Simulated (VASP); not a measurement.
# MgO (Fm-3m) in VASP: notebook

Runs on MgO. Level: PBE. Tasks: vibrations by perturbation theory, elastic constants.

Program: VASP 6.6.1. These are calculated values, not measurements. Logs are shortened: lines on timing, memory, paths and dates and some standing lists are left out, and cuts for length are marked.

## (1) The cell of the first run

Symmetry: Fm-3m, No. 225, cubic system. Conventional cell: a = 4.254 Å, b = 4.254 Å, c = 4.254 Å, α = 90.00°, β = 90.00°, γ = 90.00°. Mg (site symmetry m-3m) has 6 O at 2.13 Å within 2.8 Å. O (site symmetry m-3m) has 6 Mg at 2.13 Å within 2.8 Å.

## (2) Vibrations by perturbation theory, PBE

Input file INCAR:

```
  PREC = Accurate
  ENCUT = 520
  EDIFF = 1E-8
  ISMEAR = 0
  SIGMA = 0.01
  LREAL = F
  LASPH = T
  NELM = 100
  ALGO = Normal
  ISIF = 2
  LWAVE = F
  LCHARG = F
  GGA = PE
  IBRION = 8
  NSW = 1
  LEPSILON = T
```

Input file KPOINTS:

```
Automatic mesh
0
Gamma
  10 10 10
```

Input file POSCAR:

```
MgO
1.0
    0.0000000000      2.1268522619      2.1268522619
    2.1268522619      0.0000000000      2.1268522619
    2.1268522619      2.1268522619      0.0000000000
Mg O
1 1
Direct
    0.0000000000      0.0000000000      0.0000000000
    0.5000000000      0.5000000000      0.5000000000
```

Potentials or basis: VASP PAW PBE potentials, release 64 (Mg, O).

Command:

```bash
$ cat potpaw_PBE.64/Mg/POTCAR potpaw_PBE.64/O/POTCAR > POTCAR
$ mpirun -np 1 vasp_std > vasp.out
```

OUTCAR:

```text
PREC = Accurate
   ENCUT = 520
   EDIFF = 1E-8
   ISMEAR = 0
   LREAL = F
   LASPH = T
   NELM = 100
   ISIF = 2
   GGA = PE
   IBRION = 8
   NSW = 1
   LEPSILON = T

 ion  position               nearest neighbor table
   1  0.000  0.000  0.000-   2 2.13   2 2.13   2 2.13   2 2.13   2 2.13   2 2.13
   2  0.500  0.500  0.500-   1 2.13   1 2.13   1 2.13   1 2.13   1 2.13   1 2.13

  LATTYP: Found a face centered cubic cell.
 ALAT       =     4.2537045238

  Lattice vectors:

 A1 = (   0.0000000000,   2.1268522619,   2.1268522619)
 A2 = (   2.1268522619,   0.0000000000,   2.1268522619)
 A3 = (   2.1268522619,   2.1268522619,   0.0000000000)

Analysis of symmetry for initial positions (statically):
=====================================================================
 Subroutine PRICEL returns:
 Original cell was already a primitive cell.

 Routine SETGRP: Setting up the symmetry group for a
 face centered cubic supercell.

 Subroutine GETGRP returns: Found 48 space group operations
 (whereof 48 operations were pure point group operations)
 out of a pool of 48 trial point group operations.

The static configuration has the point symmetry O_h .

Analysis of symmetry for dynamics (positions and initial velocities):
=====================================================================
 Subroutine PRICEL returns:
 Original cell was already a primitive cell.

 Routine SETGRP: Setting up the symmetry group for a
 face centered cubic supercell.

 Subroutine GETGRP returns: Found 48 space group operations
 (whereof 48 operations were pure point group operations)
 out of a pool of 48 trial point group operations.

The dynamic configuration has the point symmetry O_h .

 Subroutine INISYM returns: Found 48 space group operations
 (whereof 48 operations are pure point group operations),
 and found     1 'primitive' translations

----------------------------------------------------------------------------------------

[... 496 lines left out ...]

 MACROSCOPIC STATIC DIELECTRIC TENSOR (including local field effects in DFT)
 ------------------------------------------------------
           3.170485     0.000000    -0.000000
           0.000000     3.170485    -0.000000
           0.000000     0.000000     3.170485
 ------------------------------------------------------

 PIEZOELECTRIC TENSOR (including local field effects)  for field in x, y, z        (e  Angst)
          XX          YY          ZZ          XY          YZ          ZX
  --------------------------------------------------------------------------------
  x     0.00000     0.00000     0.00000     0.00000     0.00000     0.00000
  y     0.00000     0.00000     0.00000     0.00000     0.00000     0.00000
  z     0.00000     0.00000     0.00000     0.00000     0.00000     0.00000

 PIEZOELECTRIC TENSOR (including local field effects)  for field in x, y, z        (C/m^2)
          XX          YY          ZZ          XY          YZ          ZX
  --------------------------------------------------------------------------------
  x     0.00000     0.00000     0.00000     0.00000     0.00000     0.00000
  y     0.00000     0.00000     0.00000     0.00000     0.00000     0.00000
  z     0.00000     0.00000     0.00000     0.00000     0.00000     0.00000

 BORN EFFECTIVE CHARGES (including local field effects) (in |e|, cummulative output)
 ---------------------------------------------------------------------------------
 ion    1
    1     1.98148     0.00000     0.00000
    2     0.00000     1.98148     0.00000
    3     0.00000     0.00000     1.98148
 ion    2
    1    -1.98148     0.00000     0.00000
    2     0.00000    -1.98148     0.00000
    3     0.00000     0.00000    -1.98148

 INTERNAL STRAIN TENSOR FOR ION    2 for displacements in x,y,z  (eV/Angst):
          X           Y           Z          XY          YZ          ZX
  --------------------------------------------------------------------------------
  x     0.00000     0.00000     0.00000     0.00000     0.00000     0.00000
  y     0.00000     0.00000     0.00000     0.00000     0.00000     0.00000
  z     0.00000     0.00000     0.00000     0.00000     0.00000     0.00000

 SECOND DERIVATIVES (NOT SYMMETRIZED)
 ------------------------------------
               1X          1Y          1Z          2X          2Y          2Z
  1X    -4.792181    0.000000    0.000000    4.792181    0.000000    0.000000
  1Y     0.000000   -4.792181    0.000000    0.000000    4.792181    0.000000
  1Z     0.000000    0.000000   -4.792181    0.000000    0.000000    4.792181
  2X     4.810931    0.000000    0.000000   -4.810931    0.000000    0.000000
  2Y     0.000000    4.810931    0.000000    0.000000   -4.810931    0.000000
  2Z     0.000000    0.000000    4.810931    0.000000    0.000000   -4.810931

 Eigenvectors and eigenvalues of the dynamical matrix
 ----------------------------------------------------

   1 f  =   11.030645 THz    69.307587 2PiTHz  367.942712 cm-1    45.619062 meV
             X         Y         Z           dx          dy          dz
      0.000000  0.000000  0.000000     0.000000    0.629316    0.000000
      2.126852  2.126852  2.126852     0.000000   -0.777149    0.000000
[... 21 lines left out ...]
   6 f/i=    0.010533 THz     0.066182 2PiTHz    0.351350 cm-1     0.043562 meV
             X         Y         Z           dx          dy          dz
      0.000000  0.000000  0.000000     0.000000    0.000000    0.777149
      2.126852  2.126852  2.126852     0.000000    0.000000    0.629316

--------------------------------------------------------------------------------------------------------

 MACROSCOPIC STATIC DIELECTRIC TENSOR IONIC CONTRIBUTION
 ------------------------------------------------------
           7.689896    -0.000000    -0.000000
          -0.000000     7.689896     0.000000
          -0.000000     0.000000     7.689896
 ------------------------------------------------------

 ELASTIC MODULI CONTR FROM IONIC RELAXATION (kBar)
 Direction    XX          YY          ZZ          XY          YZ          ZX
 --------------------------------------------------------------------------------
 XX           0.0000      0.0000      0.0000      0.0000      0.0000      0.0000
 YY           0.0000      0.0000      0.0000      0.0000      0.0000      0.0000
 ZZ           0.0000      0.0000      0.0000      0.0000      0.0000      0.0000
 XY           0.0000      0.0000      0.0000      0.0000      0.0000      0.0000
 YZ           0.0000      0.0000      0.0000      0.0000      0.0000      0.0000
 ZX           0.0000      0.0000      0.0000      0.0000      0.0000      0.0000
 --------------------------------------------------------------------------------

 PIEZOELECTRIC TENSOR IONIC CONTR  for field in x, y, z        (C/m^2)
          XX          YY          ZZ          XY          YZ          ZX
  --------------------------------------------------------------------------------
  x     0.00000     0.00000     0.00000     0.00000     0.00000     0.00000
  y     0.00000     0.00000     0.00000     0.00000     0.00000     0.00000
  z     0.00000     0.00000     0.00000     0.00000     0.00000     0.00000
```

stdout:

```text
POSCAR found type information on POSCAR MgO
 POSCAR found :  2 types and       2 ions
 scaLAPACK will be used
 LDA part: xc-table for (Slater+PW92), standard interpolation
 POSCAR, INCAR and KPOINTS ok, starting setup
 FFT: planning ... GRIDC
 FFT: planning ... GRID_SOFT
 FFT: planning ... GRID
 WAVECAR not read
 entering main loop
[... 23 lines left out ...]
  Direction:   3
 dielectric tensor                  component  3 :     0.038     0.236     3.170
 Linear response DOF=           2
 Linear response progress:
 first order change of Fermi-energy   0.47789E-04
 force on displaced ion       1 direction 1 :  -4.792   0.000   0.000
 Born effective charge ion    1 direction 1 :   1.981   0.000   0.000
 Linear response progress:
 first order change of Fermi-energy   0.12759E-02
 force on displaced ion       2 direction 1 :  -4.811   0.000   0.000
 Born effective charge ion    2 direction 1 :  -1.982   0.000   0.000
 Born effective charges drift removed
 Linear response finished
```

Run time: 3.5 min. Hardware: 1 thread of Intel Xeon 8259CL, shared host; peak memory 0.18 GiB.

What came out:

| Item | Value |
| --- | --- |
| Electronic dielectric tensor (diagonal) | 3.17 |
| Born charges (mean of the diagonal) | Mg +1.98; O -1.98 e |
| Highest phonon frequency at Γ, LO-TO splitting left out | 368 cm⁻¹ |

Phonon frequencies in cm⁻¹ (negative: imaginary):
```
              q point        frequencies
(0.000, 0.000, 0.000)  0 0 0 368 368 368
```

Electronic dielectric tensor:
```
3.17 0.00 0.00
0.00 3.17 0.00
0.00 0.00 3.17
```

Born effective charge tensors (e):
atom 1, Mg
```
1.98 0.00 0.00
0.00 1.98 0.00
0.00 0.00 1.98
```
atom 2, O
```
-1.98  0.00  0.00
 0.00 -1.98  0.00
 0.00  0.00 -1.98
```

## (3) Elastic constants, PBE

Input file INCAR:

```
SYSTEM = MgO
PREC = Accurate
ENCUT = 600
EDIFF = 1E-8
ISMEAR = 0
SIGMA = 0.01
LREAL = .FALSE.
LASPH = .TRUE.
NELM = 100
ALGO = Normal
ISIF = 3
LWAVE = .FALSE.
LCHARG = .FALSE.
GGA = PE
NBANDS = 11
IBRION = 6
NFREE = 2
POTIM = 0.015
NSW = 1
```

Input file KPOINTS:

```
Automatic mesh
0
G
  10 10 10
  0 0 0
```

POSCAR is that of step 2.

Potentials or basis: VASP PAW PBE potentials, release 64 (Mg, O).

Command:

```bash
$ cat potpaw_PBE.64/Mg/POTCAR potpaw_PBE.64/O/POTCAR > POTCAR
$ mpirun -np 1 vasp_std > vasp.out
```

Run time: 7 min. Hardware: 1 thread of Intel Xeon 8259CL, shared host; peak memory 0.26 GiB.

Results (log left out):

```
Elastic constants C11, C12, C44                         : 267, 89, 142 GPa
Voigt bulk modulus                                      : 148 GPa
Highest phonon frequency at Γ, LO-TO splitting left out : 368 cm⁻¹
```

Phonon frequencies in cm⁻¹ (negative: imaginary):
```csv
q point,frequencies
"(0.000, 0.000, 0.000)",0 0 0 368 368 368
```

Elastic tensor in Voigt notation (GPa, in the Cartesian axes of the cell as first typed):
```
267  89  89   0   0   0
 89 267  89   0   0   0
 89  89 267   0   0   0
  0   0   0 142   0   0
  0   0   0   0 142   0
  0   0   0   0   0 142
```

Clamped-ion elastic tensor (GPa):
```
267  89  89   0   0   0
 89 267  89   0   0   0
 89  89 267   0   0   0
  0   0   0 142   0   0
  0   0   0   0 142   0
  0   0   0   0   0 142
```

Note on the elastic constants: the cell is under a tension of 0.96 GPa (a pressure of −0.96 GPa), the mean of the first three numbers on OUTCAR's first "in kB" line. By the convention of its IBRION = 6 tables, VASP leaves the pressure out of the nine constants of the upper-left block (C11, C12, …, C33). The slopes of stress against strain, which give the moduli and decide stability, include it. So 0.96 GPa was taken from those nine, and the others, such as C44, are unchanged.
